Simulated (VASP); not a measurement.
# Si (a cell with a defect) in VASP: relaxation of the atoms with PBEsol

Aim: the relaxation of the atoms of Si (a cell with a defect) with PBEsol.

All numbers are computed with VASP 6.6.1; they aren't measurements. Logs are shortened: lines on timing, memory, paths and dates and some standing lists are left out, and cuts for length are marked.

**1. The cell of the first run**

The cell holds a defect, 62 atoms: a = 10.866 Å, b = 10.866 Å, c = 10.866 Å, α = 90.00°, β = 90.00°, γ = 90.00°.

**2. Relaxation of the atoms, PBEsol, collinear spin**

Input file INCAR:

```
PREC = Accurate
ENCUT = 450
EDIFF = 1E-7
ISMEAR = -1
SIGMA = 0.05
LREAL = Auto
LASPH = T
NELM = 200
ALGO = Normal
ISIF = 2
LWAVE = F
LCHARG = F
ISPIN = 2
MAGMOM = 0 0 0 0 0 0 0 0 0 0 0 0 0 0 0 0 0 0 0 0 0 0.333 0 0.333 0 0 0 0 0 0 0 0 0 0 0 0 0 0.333 0 0 0.333 0 0 0 0 0 0 0 0 0 0 0 0 0.333 0 0 0 0 0.333 0 0 0
LORBIT = 11
NUPDOWN = 2.0
GGA = PS
IBRION = 2
NSW = 100
EDIFFG = -0.03
NELECT = 250.0
ISYM = -1
GGA_COMPAT = F
NELMIN = 4
KPAR = 1
```

Input file KPOINTS:

```
explicit points
1
Reciprocal
  0.25000000   0.25000000   0.25000000 1
```

Input file POSCAR:

```
Si
1.0
   10.8655790000      0.0000000000      0.0000000000
    0.0000000000     10.8655790000      0.0000000000
    0.0000000000      0.0000000000     10.8655790000
Si
62
Direct
    0.9989890000      0.9997560000      0.0013040000
    0.0001320000      0.9980940000      0.5025650000
    0.0001310000      0.4974670000      0.9996310000
    0.9977980000      0.4946370000      0.5003500000
    0.5004730000      0.9975200000      0.0007530000
    0.5014740000      0.9999860000      0.5022970000
    0.4976390000      0.5031030000      0.0003440000
    0.1293890000      0.1237930000      0.1264340000
    0.1210600000      0.1284710000      0.6239270000
    0.1252420000      0.6254690000      0.1260980000
    0.1260260000      0.6266920000      0.6276520000
    0.6220270000      0.1238340000      0.1284320000
    0.6255640000      0.1230390000      0.6235120000
    0.6271190000      0.6258280000      0.1202910000
    0.2485310000      0.2497280000      0.0002510000
    0.2496620000      0.2524780000      0.4994800000
    0.2492570000      0.7522780000      0.0020620000
    0.2481770000      0.7496250000      0.5002930000
    0.7485980000      0.2499790000      0.9987690000
    0.7470190000      0.2478270000      0.4988660000
    0.7478360000      0.7511610000      0.9968950000
    0.7511350000      0.7493110000      0.5016880000
    0.3775280000      0.3747560000      0.1248520000
    0.3793340000      0.3739470000      0.6229010000
    0.3721510000      0.8760820000      0.1255860000
    0.3748960000      0.8762890000      0.6247560000
    0.8761600000      0.3781660000      0.1260690000
    0.8758790000      0.3768770000      0.6242580000
    0.8744670000      0.8746190000      0.1248410000
    0.8761130000      0.8715370000      0.6266290000
    0.2515540000      0.0001880000      0.2508790000
    0.2518900000      0.0015830000      0.7501880000
    0.2481880000      0.5012380000      0.2493430000
    0.2512220000      0.4979160000      0.7505130000
    0.7494590000      0.9990740000      0.2502990000
    0.7501940000      0.9981590000      0.7526460000
    0.7521710000      0.4994800000      0.2500060000
    0.7500940000      0.5021520000      0.7502630000
    0.3753560000      0.1232980000      0.3721730000
    0.3772410000      0.1225250000      0.8743150000
    0.3749530000      0.6254580000      0.3725290000
    0.3737800000      0.6241210000      0.8755230000
    0.8733810000      0.1244820000      0.3748460000
    0.8743730000      0.1259650000      0.8706770000
    0.8761910000      0.6238070000      0.3786040000
    0.8764300000      0.6267460000      0.8709780000
    0.0033390000      0.2500640000      0.2516520000
    0.0035550000      0.2501000000      0.7512160000
    0.0019860000      0.7518470000      0.2497190000
    0.9958390000      0.7486530000      0.7498840000
    0.4988910000      0.2511690000      0.2498300000
    0.4979920000      0.2496140000      0.7466120000
    0.5004670000      0.7509360000      0.2515750000
    0.5004480000      0.7502830000      0.7482970000
    0.1251060000      0.3764160000      0.3752880000
    0.1214760000      0.3802120000      0.8735100000
    0.1248090000      0.8719510000      0.3736430000
    0.1278370000      0.8791840000      0.8742560000
    0.6236200000      0.3763310000      0.3764830000
    0.6228780000      0.3722010000      0.8739510000
    0.6265860000      0.8778150000      0.3743020000
    0.6253880000      0.8756830000      0.8735050000
```

Potentials or basis: VASP PAW PBE potentials, release 64 (Si).

Command:

```sh
> cat potpaw_PBE.64/Si/POTCAR > POTCAR
> mpirun -np 8 vasp_std > vasp.out
```

OUTCAR:

```text
PREC = Accurate
   ENCUT = 450
   EDIFF = 1E-7
   ISMEAR = -1
   LREAL = Auto
   LASPH = T
   NELM = 200
   ISIF = 2
   ISPIN = 2
   LORBIT = 11
   NUPDOWN = 2.0
   GGA = PS
   IBRION = 2
   NSW = 100
   EDIFFG = -0.03
   NELECT = 250.0
   ISYM = -1
   NELMIN = 4

 ion  position               nearest neighbor table
   1  0.999  1.000  0.001-  29 2.34  58 2.36   8 2.38  44 2.39
   2  0.000  0.998  0.503-   9 2.34  30 2.35  57 2.38  43 2.39
   3  0.000  0.497  1.000-  56 2.29  27 2.32  10 2.38  46 2.39
   4  0.998  0.495  0.500-  28 2.28  55 2.33  45 2.34  11 2.43
   5  0.500  0.998  0.001-  62 2.35  25 2.35  40 2.35  12 2.36
   6  0.501  1.000  0.502-  13 2.31  26 2.34  61 2.35  39 2.38
[... 42 lines left out ...]
  49  0.002  0.752  0.250-  57 2.30  10 2.34  29 2.35  45 2.40
  50  0.996  0.749  0.750-  46 2.27  30 2.30  11 2.35  58 2.43
  51  0.499  0.251  0.250-  23 2.32  12 2.33  39 2.35  59 2.36
  52  0.498  0.250  0.747-  24 2.30  60 2.35  40 2.36  13 2.37
  53  0.500  0.751  0.252-  41 2.33  61 2.36  25 2.38  14 2.40
  54  0.500  0.750  0.748-  26 2.35  62 2.36  42 2.38
  55  0.125  0.376  0.375-   4 2.33  47 2.33  16 2.34  33 2.35
  56  0.121  0.380  0.874-   3 2.29  48 2.33  34 2.33  15 2.41
  57  0.125  0.872  0.374-  49 2.30  18 2.34  31 2.37   2 2.38
  58  0.128  0.879  0.874-  32 2.32  17 2.36   1 2.36  50 2.43
  59  0.624  0.376  0.376-  20 2.35  51 2.36  37 2.37
  60  0.623  0.372  0.874-  19 2.34  52 2.35  38 2.39   7 2.40
  61  0.627  0.878  0.374-  35 2.31   6 2.35  53 2.36  22 2.39
  62  0.625  0.876  0.874-  36 2.31  21 2.32   5 2.35  54 2.36

IMPORTANT INFORMATION: All symmetrisations will be switched off!
NOSYMM: (Re-)initialisation of all symmetry stuff for point group C_1.

----------------------------------------------------------------------------------------

                                     Primitive cell

  volume of cell :    1282.7990

  direct lattice vectors                    reciprocal lattice vectors
    10.865579000  0.000000000  0.000000000     0.092033752  0.000000000  0.000000000
     0.000000000 10.865579000  0.000000000     0.000000000  0.092033752  0.000000000
     0.000000000  0.000000000 10.865579000     0.000000000  0.000000000  0.092033752

  length of vectors
    10.865579000 10.865579000 10.865579000     0.092033752  0.092033752  0.092033752

  position of ions in fractional coordinates (direct lattice)
     0.998989000  0.999756000  0.001304000
     0.000132000  0.998094000  0.502565000
     0.000131000  0.497467000  0.999631000
     0.997798000  0.494637000  0.500350000
     0.500473000  0.997520000  0.000753000
     0.501474000  0.999986000  0.502297000
[... 54 lines left out ...]
     0.626586000  0.877815000  0.374302000
     0.625388000  0.875683000  0.873505000

  ion indices of the primitive-cell ions
   primitive index   ion index
                 1           1
                 2           2
                 3           3
                 4           4
                 5           5
                 6           6
[... 54 lines left out ...]
                61          61
                62          62

----------------------------------------------------------------------------------------

 KPOINTS: explicit points

Read explicit list of k-points.

 Found      1 k-points:

 Following reciprocal coordinates:
            Coordinates               Weight
  0.250000  0.250000  0.250000      1.000000
   k-points           NKPTS =      1   k-points in BZ     NKDIM =      1   number of bands    NBANDS=    160
   number of dos      NEDOS =    301   number of ions     NIONS =     62
[... 19 lines left out ...]
   NSW    =    100    number of steps for IOM
   IBRION =      2    ionic relax: 0-MD 1-quasi-New 2-CG
   NFREE  =      1    steps in history (QN), initial steepest desc. (CG)
   ISIF   =      2    stress and relaxation
   ISYM   =     -1    0-nonsym 1-usesym 2-fastsym
   POTIM  = 0.5000    time-step for ionic-motion
   TEBEG  =    0.0;   TEEND  =   0.0 temperature during run
   PSTRESS=    0.0 pullay stress
   NELECT =     250.0000    total number of electrons
   NUPDOWN=       2.0000    fix difference up-down
   EMIN   =  10.00;   EMAX   =-10.00  energy-range for DOS
   EFERMI =   0.00;   METHOD = LEGACY
   ISMEAR =    -1;   SIGMA  =   0.05  broadening in eV -4-tet -1-fermi 0-gaus
   EFERMI_NEDOS =   21; number of points for ismear=-14 and -15
   IALGO  =     38    algorithm
   IMIX   =      4    mixing-type and parameters
     AMIX     =   0.40;   BMIX     =  1.00
     AMIX_MAG =   1.60;   BMIX_MAG =  1.00
  volume/ion in A,a.u.               =      20.69       139.63
  Fermi-wavevector in a.u.,A,eV,Ry     =   0.949151  1.793635 12.257319  0.900888
  Thomas-Fermi vector in A             =   2.077407
   LORBIT       =     11    0 simple, 1 ext, 2 COOP (PROOUT), +10 PAW based schemes
   GGA     = PS    functional components
   LHFCALC =     F    Hartree Fock is set to
   AEXX    =    0.0000 exact exchange contribution
   IVDW    =     0    specifies the selected vdW correction
   LEPSILON=     F    determine dielectric tensor
   LRPA    =     F    only Hartree local field effects (RPA)
 conjugate gradient relaxation of ions
 spin polarized calculation
  energy-cutoff  :      450.00
  volume of cell :     1282.80
 maximum number of plane-waves:     27841
 NGX is ok and might be reduce to    80

--------------------------------------- Ionic step        1  -------------------------------------------

 number of electron     250.0000003 magnetization       2.0000000

 Free energy of the ion-electron system (eV)
  ---------------------------------------------------
  ext. energy  EPLUGINS =         0.00000000
  ---------------------------------------------------
  free energy    TOTEN  =      -338.12223575 eV

  energy without entropy =     -337.89957278  energy(sigma->0) =     -338.01090426

------------------------ aborting loop because EDIFF is reached ----------------------------------------

  FORCE on cell =-STRESS in cart. coord.  units (eV):
  Direction    XX          YY          ZZ          XY          YZ          ZX
  --------------------------------------------------------------------------------------
  -------------------------------------------------------------------------------------
  Total       15.2957407     15.3497824     16.6217570     -3.9115314     -8.5793806     -8.2503024
  in kB       19.1039193     19.1714157     20.7600736     -4.8853849    -10.7153879    -10.3043790
  external PRESSURE =      19.6784695 kB  Pullay stress =       0.0000000 kB
[... 269 lines left out ...]
  FREE ENERGIE OF THE ION-ELECTRON SYSTEM (eV)
  ---------------------------------------------------
  free  energy   TOTEN  =      -338.7033375527 eV

  energy  without entropy=     -338.4854528532  energy(sigma->0) =     -338.59439520

[... ionic steps 4 to 12 ...]

--------------------------------------- Ionic step       13  -------------------------------------------

 number of electron     250.0000008 magnetization       2.0000000

------------------------ aborting loop because EDIFF is reached ----------------------------------------
[... 187 lines left out ...]
--------------------------------------- Ionic step       15  -------------------------------------------

 number of electron     250.0000009 magnetization       2.0000000

 Free energy of the ion-electron system (eV)
  ---------------------------------------------------
  ext. energy  EPLUGINS =         0.00000000
  ---------------------------------------------------
  free energy    TOTEN  =      -339.11480000 eV

  energy without entropy =     -338.94252497  energy(sigma->0) =     -339.02866249

 E-fermi :   6.0079     XC(G=0):  -9.4672

 val. band max:        5.9854317878   @ k =   0.2500   0.2500   0.2500
 cond. band min:       6.0157649085   @ k =   0.2500   0.2500   0.2500
 fundamental gap:      0.0303331207
 Fermi energy:         5.9881765100

 spin component 1

 k-point     1 :       0.2500    0.2500    0.2500
  band No.  band energies     occupation
      1      -6.2278      1.00000
      2      -5.7134      1.00000
      3      -5.7110      1.00000
      4      -5.6289      1.00000
      5      -5.2038      1.00000
      6      -5.2014      1.00000
[... 129 lines left out ...]
    136       7.2540      0.00000
    137       7.2552      0.00000
 Fermi energy:         6.0079293578

 spin component 2

 k-point     1 :       0.2500    0.2500    0.2500
  band No.  band energies     occupation
      1      -6.2082      1.00000
      2      -5.6905      1.00000
      3      -5.6882      1.00000
      4      -5.6143      1.00000
      5      -5.1812      1.00000
      6      -5.1789      1.00000
[... 129 lines left out ...]
    136       7.2783      0.00000
    137       7.2795      0.00000
 [bands above 137 left out]

------------------------ aborting loop because EDIFF is reached ----------------------------------------

  FORCE on cell =-STRESS in cart. coord.  units (eV):
  Direction    XX          YY          ZZ          XY          YZ          ZX
  --------------------------------------------------------------------------------------
  -------------------------------------------------------------------------------------
  Total        5.3409289      5.4026691      5.3407310     -5.4730021     -5.4230810     -5.3220763
  in kB        6.6706592      6.7477709      6.6704121     -6.8356147     -6.7732648     -6.6471129
  external PRESSURE =       6.6962808 kB  Pullay stress =       0.0000000 kB
[... 77 lines left out ...]
  FREE ENERGIE OF THE ION-ELECTRON SYSTEM (eV)
  ---------------------------------------------------
  free  energy   TOTEN  =      -339.1148000047 eV

  energy  without entropy=     -338.9425249701  energy(sigma->0) =     -339.02866249

 reached required accuracy - stopping structural energy minimisation

 total charge

# of ion       s       p       d       tot
------------------------------------------
    1        0.755   0.936   0.000   1.691
    2        0.756   0.927   0.000   1.682
    3        0.756   0.927   0.000   1.683
    4        0.754   0.937   0.000   1.692
    5        0.756   0.928   0.000   1.683
    6        0.754   0.938   0.000   1.692
[... 54 lines left out ...]
   61        0.759   0.918   0.000   1.677
   62        0.752   0.932   0.000   1.685
--------------------------------------------------
tot         47.147  56.964   0.000 104.111

 magnetization (x)

# of ion       s       p       d       tot
------------------------------------------
    1        0.000   0.002   0.000   0.002
    2        0.002   0.013   0.000   0.015
    3        0.002   0.013   0.000   0.015
    4       -0.000  -0.000   0.000  -0.000
    5        0.002   0.013   0.000   0.015
    6       -0.000  -0.000   0.000  -0.000
[... 54 lines left out ...]
   61        0.002   0.012   0.000   0.013
   62        0.000   0.002   0.000   0.002
--------------------------------------------------
tot          0.187   0.631   0.000   0.817
```

Run time: 36 min. Hardware: 8 MPI ranks of Intel Xeon Platinum 8259CL at 2.50GHz (Skylake/Cascade Lake), shared host; peak memory 0.36 GiB.

What came out:

```yaml
Free_energy: -339.1148 eV
Energy_gained_by_relaxing: 16.0 meV/atom
Ionic_steps: 15
Largest_force_after_relaxing: 0.017 eV/Å
Net_moment: 2.00 μB per cell
Site_moments: Si +0.00, +0.01, -0.00, +0.02, +0.10, +0.06 (each value once) μB
Valence_electrons_inside_the_program's_atomic_spheres: Si 1.69, 1.68, 1.63 (each value once)
```

Forces on the atoms (eV/Å):
```
Si   0.004  0.003 -0.005
Si   0.005  0.000 -0.002
Si  -0.004 -0.002  0.006
Si   0.003 -0.006  0.001
Si  -0.001  0.003  0.009
Si  -0.004  0.005  0.004
Si   0.003 -0.001  0.002
Si  -0.003  0.000 -0.004
Si  -0.004 -0.006 -0.003
Si   0.003  0.000  0.006
Si  -0.007  0.007  0.004
Si   0.005  0.005  0.001
Si   0.000 -0.005  0.008
Si  -0.005 -0.002 -0.003
Si  -0.001  0.000 -0.004
Si  -0.007 -0.010  0.004
Si  -0.002  0.002 -0.002
Si   0.003 -0.002  0.002
Si  -0.004  0.002 -0.001
Si   0.000  0.001 -0.001
Si   0.003  0.003  0.004
Si   0.006  0.005 -0.011
Si   0.002  0.001 -0.008
Si  -0.003 -0.001  0.001
Si  -0.003 -0.005  0.003
Si  -0.006 -0.003  0.004
Si  -0.012  0.001  0.009
Si   0.002 -0.004  0.002
Si   0.002 -0.001  0.002
Si   0.000  0.003 -0.009
Si  -0.009 -0.002  0.000
Si   0.005  0.003 -0.003
Si   0.007  0.000 -0.002
Si   0.000  0.004 -0.009
Si  -0.001  0.005  0.000
Si   0.009  0.006  0.006
Si  -0.008  0.001  0.001
Si  -0.009 -0.007  0.002
Si  -0.006 -0.001 -0.005
Si   0.003 -0.008  0.000
Si   0.006  0.000  0.005
Si   0.006 -0.007  0.006
Si   0.000 -0.001 -0.002
Si   0.007  0.007 -0.002
Si   0.003 -0.005  0.002
Si   0.001  0.006  0.002
Si  -0.003 -0.004 -0.004
Si   0.006 -0.003 -0.001
Si  -0.001 -0.001  0.003
Si   0.007  0.012  0.000
Si   0.004  0.003 -0.003
Si  -0.003  0.002  0.000
Si  -0.003 -0.003  0.001
Si  -0.010  0.000  0.001
Si  -0.003 -0.004 -0.006
Si   0.000  0.008 -0.002
Si   0.003 -0.008  0.000
Si   0.012  0.012  0.000
Si   0.009  0.003 -0.008
Si  -0.003 -0.007  0.005
Si  -0.004 -0.001 -0.004
Si   0.000 -0.003 -0.004
```

Step by step:
```csv
step,energy change (eV),largest force (eV/Å),pressure (GPa)
1,0.0000,1.1571,1.97
2,-0.5788,0.4112,1.79
3,-0.5811,0.4165,1.79
4,-0.6690,0.3883,1.71
5,-0.7313,0.4214,1.56
6,-0.7984,0.3471,1.45
7,-0.9079,0.2685,1.09
8,-0.9135,0.3198,0.98
9,-0.9712,0.1400,0.81
10,-0.9779,0.1206,0.72
11,-0.9879,0.0543,0.69
12,-0.9886,0.0610,0.68
13,-0.9914,0.0376,0.67
14,-0.9918,0.0342,0.67
15,-0.9926,0.0171,0.67
```

Caveat: the cell carries a net charge on a neutralising background, which shifts energy and pressure; the cell is charged against a uniform background, so pressure and absolute levels hang on convention; the PAW data sets were made with another functional, which shifts forces and pressure a little; the total moment is fixed, so each spin has its own Fermi level and the state may be an excited one.
